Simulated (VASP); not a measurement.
# NiO in VASP: notebook

Runs on NiO. Level: r2SCAN. Tasks: single point.

Everything below comes from runs of VASP 6.6.1. Logs are shortened: lines on timing, memory, paths and dates and some standing lists are left out, and cuts for length are marked.

**1. The cell of the first run**

The cell holds a wire or tube with vacuum around it, 4 atoms: a = 11.000 Å, b = 9.300 Å, c = 3.607 Å, α = 90.00°, β = 90.00°, γ = 90.00°.

**2. Single point, r2SCAN, collinear spin, ferromagnetic start**

POSCAR

```
NiO
1.0
   11.0000000000      0.0000000000      0.0000000000
    0.0000000000      9.3000000000      0.0000000000
    0.0000000000      0.0000000000      3.6070943146
Ni O
2 2
Direct
    0.4073275072      0.5000000000      0.0000000000
    0.5926724928      0.5000000000      0.5000000000
    0.4102365461      0.5000000000      0.5000000000
    0.5897634539      0.5000000000      0.0000000000
```

INCAR.step1

```
SYSTEM = NiO
PREC     = Accurate       ! precision mode
ENCUT    = 520            ! plane-wave cutoff, eV
ISMEAR   = 0              ! smearing method
SIGMA    = 0.05           ! smearing width, eV
LREAL    = .False.        ! projectors in reciprocal space
LASPH    = .True.         ! aspherical terms in the spheres
NELM     = 150            ! most SCF steps
ISPIN    = 2              ! spin polarisation
MAGMOM   = 1.84 1.84 0.5 0.5 ! initial moments
LMAXMIX  = 4              ! l up to which the mixer works
NBANDS   = 28             ! bands
GGA      = PE             ! functional
ALGO     = Normal         ! electronic algorithm
EDIFF    = 1E-4           ! SCF threshold, eV
LWAVE    = .True.         ! write WAVECAR
LCHARG   = .False.        ! write CHGCAR
```

INCAR.step2

```
SYSTEM = NiO
PREC     = Accurate       ! precision mode
ENCUT    = 520            ! plane-wave cutoff, eV
EDIFF    = 1E-7           ! SCF threshold, eV
ISMEAR   = 0              ! smearing method
SIGMA    = 0.05           ! smearing width, eV
LREAL    = .False.        ! projectors in reciprocal space
LASPH    = .True.         ! aspherical terms in the spheres
NELM     = 150            ! most SCF steps
ALGO     = Normal         ! electronic algorithm
ISIF     = 2              ! what is computed and relaxed
LWAVE    = .False.        ! write WAVECAR
LCHARG   = .False.        ! write CHGCAR
ISPIN    = 2              ! spin polarisation
MAGMOM   = 1.84 1.84 0.5 0.5 ! initial moments
LORBIT   = 11             ! projections on sites
LMAXMIX  = 4              ! l up to which the mixer works
METAGGA  = R2SCAN         ! meta-GGA
LMIXTAU  = .True.       
NBANDS   = 28             ! bands
ISTART   = 1
```

KPOINTS

```
Automatic mesh
0
Gamma
  1 1 17
  0 0 0
```

Potentials or basis: VASP PAW PBE potentials, release 64 (Ni, O).

The run is started by

```bash
$ cat potpaw_PBE.64/Ni/POTCAR potpaw_PBE.64/O/POTCAR > POTCAR
$ cp INCAR.step1 INCAR
$ mpirun -np 1 vasp_std > vasp.out
$ cp INCAR.step2 INCAR
$ mpirun -np 1 vasp_std > vasp.out
```

OUTCAR:

```text
SYSTEM = NiO
   PREC = Accurate
   ENCUT = 520
   EDIFF = 1E-7
   ISMEAR = 0
   LREAL = .False.
   LASPH = .True.
   NELM = 150
   ISIF = 2
   ISPIN = 2
   LORBIT = 11
   METAGGA = R2SCAN
   ISTART = 1

 ion  position               nearest neighbor table
   1  0.407  0.500  0.000-   3 1.80   3 1.80   4 2.01   2 2.72   2 2.72
   2  0.593  0.500  0.500-   4 1.80   4 1.80   3 2.01   1 2.72   1 2.72
   3  0.410  0.500  0.500-   1 1.80   1 1.80   2 2.01
   4  0.590  0.500  0.000-   2 1.80   2 1.80   1 2.01

  LATTYP: Found a simple orthorhombic cell.
 ALAT       =     3.6070943146
 B/A-ratio  =     2.5782525182
 C/A-ratio  =     3.0495459893

  Lattice vectors:

 A1 = (   0.0000000000,   0.0000000000,  -3.6070943146)
 A2 = (   0.0000000000,   9.3000000000,   0.0000000000)
 A3 = (  11.0000000000,   0.0000000000,   0.0000000000)

Analysis of symmetry for initial positions (statically):
=====================================================================
 Subroutine PRICEL returns:
 Original cell was already a primitive cell.

 Routine SETGRP: Setting up the symmetry group for a
 simple orthorhombic supercell.

 Subroutine GETGRP returns: Found  8 space group operations
 (whereof  4 operations were pure point group operations)
 out of a pool of  8 trial point group operations.

The static configuration has the point symmetry C_2v.
 The point group associated with its full space group is D_2h.

Analysis of symmetry for dynamics (positions and initial velocities):
=====================================================================
 Subroutine PRICEL returns:
 Original cell was already a primitive cell.

 Routine SETGRP: Setting up the symmetry group for a
 simple orthorhombic supercell.

 Subroutine GETGRP returns: Found  8 space group operations
 (whereof  4 operations were pure point group operations)
 out of a pool of  8 trial point group operations.

The dynamic configuration has the point symmetry C_2v.
 The point group associated with its full space group is D_2h.

Analysis of structural, dynamic, and magnetic symmetry:
=====================================================================
 Subroutine PRICEL returns:
 Original cell was already a primitive cell.

 Routine SETGRP: Setting up the symmetry group for a
 simple orthorhombic supercell.

 Subroutine GETGRP returns: Found  8 space group operations
 (whereof  4 operations were pure point group operations)
 out of a pool of  8 trial point group operations.

The overall configuration has the point symmetry C_2v.
[... 115 lines left out ...]
   AEXX    =    0.0000 exact exchange contribution
   IVDW    =     0    specifies the selected vdW correction
   LEPSILON=     F    determine dielectric tensor
   LRPA    =     F    only Hartree local field effects (RPA)
 spin polarized calculation
 Gauss-broadening in eV      SIGMA  =   0.05
  energy-cutoff  :      520.00
  volume of cell :      369.01
 maximum number of plane-waves:      9975
 NGX is ok and might be reduce to    84

 number of electron      31.9999993 magnetization       3.9994012

 Free energy of the ion-electron system (eV)
  ---------------------------------------------------
  ext. energy  EPLUGINS =         0.00000000
  ---------------------------------------------------
  free energy    TOTEN  =       -37.11653878 eV

  energy without entropy =      -37.11644824  energy(sigma->0) =      -37.11649351

 E-fermi :  -3.7738     XC(G=0):  -2.2487

 val. band max:       -3.8690330827   @ k =   0.0000   0.0000   0.4118
 cond. band min:      -3.6877574908   @ k =   0.0000   0.0000   0.0000
 fundamental gap:      0.1812755919
 Fermi energy:        -3.7737648362

 spin component 1

 k-point     1 :       0.0000    0.0000    0.0000
  band No.  band energies     occupation
      1     -23.7570      1.00000
      2     -23.1132      1.00000
      3      -9.1699      1.00000
      4      -8.9249      1.00000
      5      -8.2130      1.00000
      6      -7.9495      1.00000
[... 268 lines left out ...]
     27       4.9487      0.00000
     28       5.2485      0.00000
 Fermi energy:        -3.7737648362

 spin component 2

 k-point     1 :       0.0000    0.0000    0.0000
  band No.  band energies     occupation
      1     -23.0700      1.00000
      2     -22.3385      1.00000
      3      -8.5290      1.00000
      4      -7.9925      1.00000
      5      -7.1354      1.00000
      6      -7.0726      1.00000
[... 268 lines left out ...]
     27       5.0531      0.00000
     28       5.4134      0.00000

------------------------ aborting loop because EDIFF is reached ----------------------------------------

  FORCE on cell =-STRESS in cart. coord.  units (eV):
  Direction    XX          YY          ZZ          XY          YZ          ZX
  --------------------------------------------------------------------------------------
  -------------------------------------------------------------------------------------
  Total       -0.0619969     -0.1400478      0.3215813      0.0000000      0.0000000      0.0000000
  in kB       -0.2691827     -0.6080702      1.3962663      0.0000000      0.0000000      0.0000000
  external PRESSURE =       0.1730045 kB  Pullay stress =       0.0000000 kB

 VOLUME and BASIS-vectors are now :
 -----------------------------------------------------------------------------
  energy-cutoff  :      520.00
  volume of cell :      369.01
      direct lattice vectors                 reciprocal lattice vectors
    11.000000000  0.000000000  0.000000000     0.090909091  0.000000000  0.000000000
     0.000000000  9.300000000  0.000000000     0.000000000  0.107526882  0.000000000
     0.000000000  0.000000000  3.607094315     0.000000000  0.000000000  0.277231454

 POSITION                                       TOTAL-FORCE (eV/Angst)
 -----------------------------------------------------------------------------------
      4.48060      4.65000      0.00000         0.013433      0.000000      0.000000
      6.51940      4.65000      1.80355        -0.013433      0.000000      0.000000
      4.51260      4.65000      1.80355        -0.027061      0.000000      0.000000
      6.48740      4.65000      0.00000         0.027061      0.000000      0.000000
 -----------------------------------------------------------------------------------
    total drift:                                0.000000      0.000000      0.000000

  FREE ENERGIE OF THE ION-ELECTRON SYSTEM (eV)
  ---------------------------------------------------
  free  energy   TOTEN  =       -37.1165387750 eV

  energy  without entropy=      -37.1164482415  energy(sigma->0) =      -37.11649351

 total charge

# of ion       s       p       d       tot
------------------------------------------
    1        0.460   0.469   8.152   9.081
    2        0.460   0.469   8.152   9.081
    3        1.560   3.470   0.000   5.030
    4        1.560   3.470   0.000   5.030
--------------------------------------------------
tot          4.040   7.878  16.305  28.222

 magnetization (x)

# of ion       s       p       d       tot
------------------------------------------
    1        0.019   0.022   1.538   1.579
    2        0.019   0.022   1.538   1.579
    3        0.014   0.308   0.000   0.322
    4        0.014   0.308   0.000   0.322
--------------------------------------------------
tot          0.065   0.660   3.077   3.802
```

OSZICAR.step1:

```text
N       E                     dE             d eps       ncg     rms          rms(c)
DAV:   1     0.241056728713E+03    0.24106E+03   -0.10816E+04  1008   0.843E+02
DAV:   2     0.241639775464E+02   -0.21689E+03   -0.19680E+03  1212   0.217E+02
[... 11 lines left out ...]
DAV:  14    -0.215040671598E+02   -0.25996E-01   -0.47885E-03  1176   0.371E-01    0.185E-01
DAV:  15    -0.215161805178E+02   -0.12113E-01   -0.22680E-03  1112   0.316E-01    0.822E-02
DAV:  16    -0.215205133622E+02   -0.43328E-02   -0.12718E-03  1088   0.233E-01    0.506E-02
DAV:  17    -0.215221699596E+02   -0.16566E-02   -0.68378E-04  1056   0.142E-01    0.604E-02
DAV:  18    -0.215223948227E+02   -0.22486E-03   -0.63869E-05   868   0.777E-02    0.310E-02
DAV:  19    -0.215224834635E+02   -0.88641E-04   -0.18462E-04   876   0.115E-01
   1 F= -.21522483E+02 E0= -.21520629E+02  d E =-.370821E-02  mag=     2.1230
```

Run time: 14 min. Hardware: 1 thread of Intel Xeon 6975P-C (Granite Rapids), shared host; peak memory 0.75 GiB.

What came out:

```yaml
Free_energy: -37.1165 eV
Largest_force: 0.027 eV/Å
Band_gap_on_the_k_mesh: 0.18 eV (least direct gap 0.90 eV)
Net_moment: 4.00 μB per cell
Site_moments: Ni +1.58; O +0.32 μB
Valence_electrons_inside_the_program's_atomic_spheres: Ni 9.08; O 5.03
```

Forces in eV/Å, atoms in the order of the input:
```
Ni   0.013  0.000  0.000
Ni  -0.013  0.000  0.000
O   -0.027  0.000  0.000
O    0.027  0.000  0.000
```

Caveat: the PAW data sets were made with another functional, which shifts forces and pressure a little.

**3. Single point, r2SCAN, collinear spin, ferromagnetic start**

This run uses another cell than the first one.

POSCAR

```
NiO
1.0
   11.0000000000      0.0000000000      0.0000000000
    0.0000000000      9.3000000000      0.0000000000
    0.0000000000      0.0000000000      3.7695809067
Ni O
2 2
Direct
    0.4100440920      0.5000000000      0.0000000000
    0.5899559080      0.5000000000      0.5000000000
    0.4100440920      0.5000000000      0.5000000000
    0.5899559080      0.5000000000      0.0000000000
```

INCAR.step1

```
ALGO = Normal
EDIFF = 1E-4
ENCUT = 520
GGA = PE
ISMEAR = 0
ISPIN = 2
LASPH = True
LCHARG = False
LMAXMIX = 4
LREAL = False
LWAVE = True
MAGMOM = 1.84 1.84 0.5 0.5
NBANDS = 28
NELM = 150
PREC = Accurate
SIGMA = 0.05
```

INCAR.step2

```
ALGO = Normal
EDIFF = 1E-6
ENCUT = 520
ISIF = 2
ISMEAR = 0
ISPIN = 2
ISTART = 1
LASPH = True
LCHARG = False
LMAXMIX = 4
LMIXTAU = True
LORBIT = 11
LREAL = False
LWAVE = False
MAGMOM = 1.84 1.84 0.5 0.5
METAGGA = R2SCAN
NBANDS = 28
NELM = 150
PREC = Accurate
SIGMA = 0.05
```

KPOINTS

```
k-points
0
Gamma
  1 1 17
```

Potentials or basis: VASP PAW PBE potentials, release 64 (Ni, O).

The run is started by

```bash
$ cat potpaw_PBE.64/Ni/POTCAR potpaw_PBE.64/O/POTCAR > POTCAR
$ cp INCAR.step1 INCAR
$ mpirun -np 1 vasp_std > vasp.out
$ cp INCAR.step2 INCAR
$ mpirun -np 1 vasp_std > vasp.out
```

Wall time 10 min (1 thread of Intel Xeon 6975P-C (Granite Rapids), shared host); peak memory 0.72 GiB.

Results (log left out):

```
Free energy                                           : -36.9418 eV
Largest force                                         : 0.101 eV/Å
Band gap on the k mesh                                : 0.38 eV (least direct gap 0.78 eV)
Net moment                                            : 4.00 μB per cell
Site moments                                          : Ni +1.59; O +0.32 μB
Valence electrons inside the program's atomic spheres : Ni 8.94; O 4.99
```

Forces on the atoms (eV/Å):
```
Ni   0.058  0.000  0.000
Ni  -0.058  0.000  0.000
O    0.101  0.000  0.000
O   -0.101  0.000  0.000
```

Levels at points of the mesh, in eV from the valence-band top:
Spin up:
```csv
k point,band 16,band 17,band 18,band 19,band 20,band 21
"(0.00, 0.00, 0.00)",-1.71,-1.48,-1.22,2.78,4.11,5.39
```
Spin down:
```csv
k point,band 11,band 12,band 13,band 14,band 15,band 16,band 17,band 18
"(0.00, 0.00, 0.00)",-1.40,-1.05,-0.91,-0.40,0.38,0.75,1.17,2.18
```

Caveat: the PAW data sets were made with another functional, which shifts forces and pressure a little.
